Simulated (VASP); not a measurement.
# Al2Cu (P4/mmm) in VASP: a series of runs

Runs on Al2Cu. Level: LDA. Tasks: single point, relaxation of cell and atoms.

Everything below comes from runs of VASP 6.6.1. Logs are shortened: lines on timing, memory, paths and dates and some standing lists are left out, and cuts for length are marked.

### Step 1. The cell of the first run

It takes space group P4/mmm (No. 123, tetragonal). Conventional cell: a = 4.047 Å, b = 4.047 Å, c = 2.820 Å, α = 90.00°, β = 90.00°, γ = 90.00°. Within 3.3 Å of Al (site symmetry mmm) lie 4 Cu at 2.47 Å and 6 Al at 2.82 to 2.86 Å. Within 3.3 Å of Cu (site symmetry 4/mmm) lie 8 Al at 2.47 Å and 2 Cu at 2.82 Å.

### Step 2. Single point, LDA

INCAR

```
ALGO = Normal
EDIFF = 1E-6
ENCUT = 520
GGA = CA
ISIF = 2
ISMEAR = -1
LASPH = True
LCHARG = True
LELF = True
LREAL = False
LVHAR = True
LWAVE = False
NBANDS = 16
NELM = 100
PREC = Accurate
SIGMA = 0.15
```

KPOINTS

```
k-points
0
Gamma
  10 10 14
```

POSCAR

```
Al2Cu
1.0
    4.0467026979      0.0000000000      0.0000000000
    0.0000000000      4.0467026979      0.0000000000
    0.0000000000      0.0000000000      2.8195321591
Al Cu
2 1
Direct
    0.5000000000      0.0000000000      0.5000000000
    0.0000000000      0.5000000000      0.5000000000
    0.0000000000      0.0000000000      0.0000000000
```

Potentials or basis: VASP PAW LDA potentials, release 64 (Al, Cu).

Command:

```
$ cat potpaw_LDA.64/Al/POTCAR potpaw_LDA.64/Cu/POTCAR > POTCAR
$ mpirun -np 1 vasp_std > vasp.out
```

OUTCAR:

```text
EDIFF = 1E-6
   ENCUT = 520
   GGA = CA
   ISIF = 2
   ISMEAR = -1
   LASPH = True
   LREAL = False
   NELM = 100
   PREC = Accurate

 ion  position               nearest neighbor table
   1  0.500  0.000  0.500-   3 2.47   3 2.47   3 2.47   3 2.47   2 2.86   2 2.86   2 2.86   2 2.86

   2  0.000  0.500  0.500-   3 2.47   3 2.47   3 2.47   3 2.47   1 2.86   1 2.86   1 2.86   1 2.86

   3  0.000  0.000  0.000-   1 2.47   2 2.47   1 2.47   2 2.47   2 2.47   2 2.47   1 2.47   1 2.47

  LATTYP: Found a simple tetragonal cell.
 ALAT       =     4.0467026979
 C/A-ratio  =     0.6967480365

  Lattice vectors:

 A1 = (   4.0467026979,   0.0000000000,   0.0000000000)
 A2 = (   0.0000000000,   4.0467026979,   0.0000000000)
 A3 = (   0.0000000000,   0.0000000000,   2.8195321591)

Analysis of symmetry for initial positions (statically):
=====================================================================
 Subroutine PRICEL returns:
 Original cell was already a primitive cell.

 Routine SETGRP: Setting up the symmetry group for a
 simple tetragonal supercell.

 Subroutine GETGRP returns: Found 16 space group operations
 (whereof 16 operations were pure point group operations)
 out of a pool of 16 trial point group operations.

The static configuration has the point symmetry D_4h.

Analysis of symmetry for dynamics (positions and initial velocities):
=====================================================================
 Subroutine PRICEL returns:
 Original cell was already a primitive cell.

 Routine SETGRP: Setting up the symmetry group for a
 simple tetragonal supercell.

 Subroutine GETGRP returns: Found 16 space group operations
 (whereof 16 operations were pure point group operations)
 out of a pool of 16 trial point group operations.

The dynamic configuration has the point symmetry D_4h.

 Subroutine INISYM returns: Found 16 space group operations
 (whereof 16 operations are pure point group operations),
 and found     1 'primitive' translations

----------------------------------------------------------------------------------------

                                     Primitive cell

  volume of cell :      46.1721

  direct lattice vectors                    reciprocal lattice vectors
     4.046702698  0.000000000  0.000000000     0.247114768  0.000000000  0.000000000
     0.000000000  4.046702698  0.000000000     0.000000000  0.247114768  0.000000000
     0.000000000  0.000000000  2.819532159     0.000000000  0.000000000  0.354668769

  length of vectors
     4.046702698  4.046702698  2.819532159     0.247114768  0.247114768  0.354668769

  position of ions in fractional coordinates (direct lattice)
     0.500000000  0.000000000  0.500000000
     0.000000000  0.500000000  0.500000000
     0.000000000  0.000000000  0.000000000

  ion indices of the primitive-cell ions
   primitive index   ion index
                 1           1
                 2           2
                 3           3

----------------------------------------------------------------------------------------

 KPOINTS: k-points

Automatic generation of k-mesh.
 Grid dimensions read from file:
 generate k-points for:   10   10   14

 Generating k-lattice:

  Cartesian coordinates                     Fractional coordinates (reciprocal lattice)
     0.024711477  0.000000000  0.000000000     0.100000000  0.000000000  0.000000000
     0.000000000  0.024711477  0.000000000     0.000000000  0.100000000  0.000000000
     0.000000000  0.000000000  0.025333483     0.000000000  0.000000000  0.071428571

  Length of vectors
     0.024711477  0.024711477  0.025333483

  Shift w.r.t. Gamma in fractional coordinates (k-lattice)
     0.000000000  0.000000000  0.000000000

 Subroutine IBZKPT returns following result:
 ===========================================

 Found    168 irreducible k-points:

 Following reciprocal coordinates:
            Coordinates               Weight
  0.000000  0.000000  0.000000      1.000000
  0.100000  0.000000  0.000000      4.000000
  0.200000  0.000000  0.000000      4.000000
  0.300000  0.000000  0.000000      4.000000
  0.400000  0.000000  0.000000      4.000000
  0.500000  0.000000  0.000000      2.000000
[... 16 lines left out ...]
  0.100000  0.000000  0.071429      8.000000
  0.200000  0.000000  0.071429      8.000000
 [... further k-points ...]
   k-points           NKPTS =    168   k-points in BZ     NKDIM =    168   number of bands    NBANDS=     16
   number of dos      NEDOS =    301   number of ions     NIONS =      3
   total plane-waves  NPLWV =  21600
   dimension x,y,z NGX =    30 NGY =   30 NGZ =   24
   dimension x,y,z NGXF=    60 NGYF=   60 NGZF=   48
   ions per type =               2   1
   NGX,Y,Z   is equivalent  to a cutoff of  12.32, 12.32, 14.15 a.u.
   NGXF,Y,Z  is equivalent  to a cutoff of  24.65, 24.65, 28.30 a.u.
 SYSTEM =  unknown system
   PREC   = accura    normal or accurate (medium, high low for compatibility)
   ISTART =      0    job   : 0-new  1-cont  2-samecut
   ICHARG =      2    charge: 1-file 2-atom 10-const
   ISPIN  =      1    spin polarized calculation?
   LNONCOLLINEAR =      F non collinear calculations
   LSORBIT =      F    spin-orbit coupling
   LASPH  =      T    aspherical Exc in radial PAW
   ENCUT  =  520.0 eV  38.22 Ry    6.18 a.u.   7.52  7.52  5.24*2*pi/ulx,y,z
   NELM   =    100;   NELMIN=  2; NELMDL= -5     # of ELM steps
   EDIFF  = 0.1E-05   stopping-criterion for ELM
   LREAL  =      F    real-space projection
   EDIFFG = 0.1E-04   stopping-criterion for IOM
   NSW    =      0    number of steps for IOM
   IBRION =     -1    ionic relax: 0-MD 1-quasi-New 2-CG
   NFREE  =      0    steps in history (QN), initial steepest desc. (CG)
   ISIF   =      2    stress and relaxation
   ISYM   =      2    0-nonsym 1-usesym 2-fastsym
   POTIM  = 0.5000    time-step for ionic-motion
   TEBEG  =    0.0;   TEEND  =   0.0 temperature during run
   PSTRESS=    0.0 pullay stress
   NELECT =      17.0000    total number of electrons
   NUPDOWN=      -1.0000    fix difference up-down
   EMIN   =  10.00;   EMAX   =-10.00  energy-range for DOS
   EFERMI =   0.00;   METHOD = LEGACY
   ISMEAR =    -1;   SIGMA  =   0.15  broadening in eV -4-tet -1-fermi 0-gaus
   EFERMI_NEDOS =   21; number of points for ismear=-14 and -15
   IALGO  =     38    algorithm
   IMIX   =      4    mixing-type and parameters
     AMIX     =   0.40;   BMIX     =  1.00
     AMIX_MAG =   1.60;   BMIX_MAG =  1.00
  volume/ion in A,a.u.               =      15.39       103.86
  Fermi-wavevector in a.u.,A,eV,Ry     =   1.173360  2.217329 18.732141  1.376774
  Thomas-Fermi vector in A             =   2.309774
   LORBIT       =      0    0 simple, 1 ext, 2 COOP (PROOUT), +10 PAW based schemes
   GGA     = CA    functional components
   LHFCALC =     F    Hartree Fock is set to
   AEXX    =    0.0000 exact exchange contribution
   IVDW    =     0    specifies the selected vdW correction
   LEPSILON=     F    determine dielectric tensor
   LRPA    =     F    only Hartree local field effects (RPA)
 non-spin polarized calculation
  energy-cutoff  :      520.00
  volume of cell :       46.17
 maximum number of plane-waves:      1270
   NGX = 15   NGY = 15   NGZ = 11

 number of electron      17.0000002 magnetization

 Free energy of the ion-electron system (eV)
  ---------------------------------------------------
  ext. energy  EPLUGINS =         0.00000000
  ---------------------------------------------------
  free energy    TOTEN  =       -13.26000151 eV

  energy without entropy =      -13.19559622  energy(sigma->0) =      -13.22779887

 E-fermi :   7.4907     XC(G=0): -10.8085

 val. band max:        7.4816357702   @ k =   0.4000   0.4000   0.4286
 cond. band min:       7.5021494183   @ k =   0.2000   0.1000   0.5000
 fundamental gap:      0.0205136480
 Fermi energy:         7.4906629115

 k-point     1 :       0.0000    0.0000    0.0000
  band No.  band energies     occupation
      1      -3.3644      2.00000
      2       1.7838      2.00000
      3       2.2804      2.00000
      4       2.9922      2.00000
      5       3.2150      2.00000
      6       3.2150      2.00000
[... 8 lines left out ...]
     15      14.8441      0.00000
     16      20.5061      0.00000

 k-point     2 :       0.1000    0.0000    0.0000
  band No.  band energies     occupation
      1      -3.2779      2.00000
      2       1.7412      2.00000
      3       2.2617      2.00000
      4       2.9657      2.00000
      5       3.2123      2.00000
      6       3.2155      2.00000
[... 8 lines left out ...]
     15      15.9314      0.00000
     16      20.1675      0.00000

 k-point     3 :       0.2000    0.0000    0.0000
  band No.  band energies     occupation
      1      -3.0223      2.00000
      2       1.5008      2.00000
      3       2.2188      2.00000
      4       2.9032      2.00000
      5       3.2050      2.00000
      6       3.2168      2.00000
[... 8 lines left out ...]
     15      17.7236      0.00000
     16      19.3640      0.00000

 k-point     4 :       0.3000    0.0000    0.0000
  band No.  band energies     occupation
      1      -2.6132      2.00000
      2       0.8678      2.00000
      3       2.2025      2.00000
      4       2.8363      2.00000
      5       3.0781      2.00000
      6       3.1960      2.00000
[... 8 lines left out ...]
     15      18.4351      0.00000
     16      19.6775      0.00000

 k-point     5 :       0.4000    0.0000    0.0000
  band No.  band energies     occupation
      1      -2.1065      2.00000
      2       0.0737      2.00000
      3       2.2128      2.00000
      4       2.7883      2.00000
      5       2.9380      2.00000
      6       3.1889      2.00000
[... 8 lines left out ...]
     15      17.6247      0.00000
     16      19.5570      0.00000

 k-point     6 :       0.5000    0.0000    0.0000
  band No.  band energies     occupation
      1      -1.7826      2.00000
      2      -0.3665      2.00000
      3       2.2197      2.00000
      4       2.7712      2.00000
      5       2.9093      2.00000
      6       3.1861      2.00000
[... 8 lines left out ...]
     15      17.2502      0.00000
     16      18.8503      0.00000

 k-point     7 :       0.1000    0.1000    0.0000
  band No.  band energies     occupation
      1      -3.1914      2.00000
      2       1.7147      2.00000
      3       2.2373      2.00000
      4       2.9329      2.00000
      5       3.2125      2.00000
      6       3.2130      2.00000
[... 8 lines left out ...]
     15      16.7422      0.00000
     16      19.9957      0.00000

 k-point     8 :       0.2000    0.1000    0.0000
  band No.  band energies     occupation
      1      -2.9356      2.00000
      2       1.5214      2.00000
      3       2.1788      2.00000
      4       2.8565      2.00000
      5       3.2055      2.00000
      6       3.2141      2.00000
[... 8 lines left out ...]
     15      17.9170      0.00000
     16      19.3736      0.00000

 k-point     9 :       0.3000    0.1000    0.0000
  band No.  band energies     occupation
      1      -2.5260      2.00000
      2       0.9262      2.00000
      3       2.1640      2.00000
      4       2.7837      2.00000
      5       3.1202      2.00000
      6       3.1967      2.00000
[... 8 lines left out ...]
     15      18.4924      0.00000
     16      19.4651      0.00000
[... 172 lines left out ...]
 k-point    19 :       0.4000    0.4000    0.0000
  band No.  band energies     occupation
      1      -0.7902      2.00000
      2       0.9393      2.00000
      3       1.2118      2.00000
      4       2.2287      2.00000
      5       2.9291      2.00000
      6       3.1859      2.00000
[... 8 lines left out ...]
     15      18.3321      0.00000
     16      18.7898      0.00000

 k-point    20 :       0.5000    0.4000    0.0000
  band No.  band energies     occupation
      1      -0.4074      2.00000
      2       0.6101      2.00000
      3       1.3265      2.00000
      4       2.0494      2.00000
      5       2.8848      2.00000
      6       3.1281      2.00000
[... 8 lines left out ...]
     15      18.0609      0.00000
     16      18.5734      0.00000

 k-point    21 :       0.5000    0.5000    0.0000
  band No.  band energies     occupation
      1       0.0395      2.00000
      2       0.8370      2.00000
      3       0.8370      2.00000
      4       1.8339      2.00000
      5       2.8601      2.00000
      6       3.0371      2.00000
[... 8 lines left out ...]
     15      18.2162      0.00000
     16      18.2162      0.00000

 k-point    22 :       0.0000    0.0000    0.0714
  band No.  band energies     occupation
      1      -3.2669      2.00000
      2       1.8161      2.00000
      3       2.3196      2.00000
      4       3.0021      2.00000
      5       3.1165      2.00000
      6       3.1165      2.00000
[... 8 lines left out ...]
     15      16.2205      0.00000
     16      19.5771      0.00000

 k-point    23 :       0.1000    0.0000    0.0714
  band No.  band energies     occupation
      1      -3.1806      2.00000
      2       1.7747      2.00000
      3       2.3017      2.00000
      4       2.9741      2.00000
      5       3.1053      2.00000
      6       3.1227      2.00000
[... 8 lines left out ...]
     15      16.6411      0.00000
     16      19.0368      0.00000

 k-point    24 :       0.2000    0.0000    0.0714
  band No.  band energies     occupation
      1      -2.9253      2.00000
      2       1.5428      2.00000
      3       2.2587      2.00000
      4       2.9126      2.00000
      5       3.0653      2.00000
      6       3.1320      2.00000
[... 8 lines left out ...]
     15      17.7826      0.00000
     16      18.0974      0.00000

 [... further k-points ...]

------------------------ aborting loop because EDIFF is reached ----------------------------------------

  FORCE on cell =-STRESS in cart. coord.  units (eV):
  Direction    XX          YY          ZZ          XY          YZ          ZX
  --------------------------------------------------------------------------------------
  -------------------------------------------------------------------------------------
  Total        0.0775891      0.0775891      0.0759142      0.0000000      0.0000000      0.0000000
  in kB        2.6923495      2.6923495      2.6342325      0.0000000      0.0000000      0.0000000
  external PRESSURE =       2.6729772 kB  Pullay stress =       0.0000000 kB

 VOLUME and BASIS-vectors are now :
 -----------------------------------------------------------------------------
  energy-cutoff  :      520.00
  volume of cell :       46.17
      direct lattice vectors                 reciprocal lattice vectors
     4.046702698  0.000000000  0.000000000     0.247114768  0.000000000  0.000000000
     0.000000000  4.046702698  0.000000000     0.000000000  0.247114768  0.000000000
     0.000000000  0.000000000  2.819532159     0.000000000  0.000000000  0.354668769

 POSITION                                       TOTAL-FORCE (eV/Angst)
 -----------------------------------------------------------------------------------
      2.02335      0.00000      1.40977         0.000000      0.000000      0.000000
      0.00000      2.02335      1.40977         0.000000      0.000000      0.000000
      0.00000      0.00000      0.00000         0.000000      0.000000      0.000000
 -----------------------------------------------------------------------------------
    total drift:                                0.000000      0.000000      0.000000

  FREE ENERGIE OF THE ION-ELECTRON SYSTEM (eV)
  ---------------------------------------------------
  free  energy   TOTEN  =       -13.2600015104 eV

  energy  without entropy=      -13.1955962215  energy(sigma->0) =      -13.22779887
```

It took 54 s on 1 thread of Intel Xeon 6975P-C (Granite Rapids), shared host; peak memory 0.22 GiB.

What came out:

* Free energy: -13.2600 eV
* Pressure: 0.3 GPa
* Band gap on the k mesh: zero (an odd number of electrons rules out a gap without spin polarisation)

Levels at points of the mesh, in eV from the Fermi level:
```tsv
k point	band 6	band 7	band 8	band 9	band 10	band 11	band 12	band 13
(0.00, 0.00, 0.00)	-4.28	-2.50	-2.50	-0.04	0.85	6.26	6.26	6.43
(0.50, 0.00, 0.00)	-4.30	-4.27	-1.17	1.58	1.73	1.98	7.83	8.48
(0.50, 0.50, 0.00)	-4.45	-4.30	-4.30	-2.53	8.68	8.68	9.73	10.15
(0.00, 0.00, 0.50)	-4.30	-3.10	2.59	2.71	2.71	2.75	2.75	3.19
(0.50, 0.00, 0.50)	-4.37	-3.16	-2.52	-1.66	3.79	4.02	4.59	5.20
(0.50, 0.50, 0.50)	-3.56	-2.34	-2.34	-0.85	-0.85	0.09	0.09	2.43
```

(Part 1 of 2 ends here.)

The gap in the log of VASP goes by the Fermi energy; the results here count the filled bands.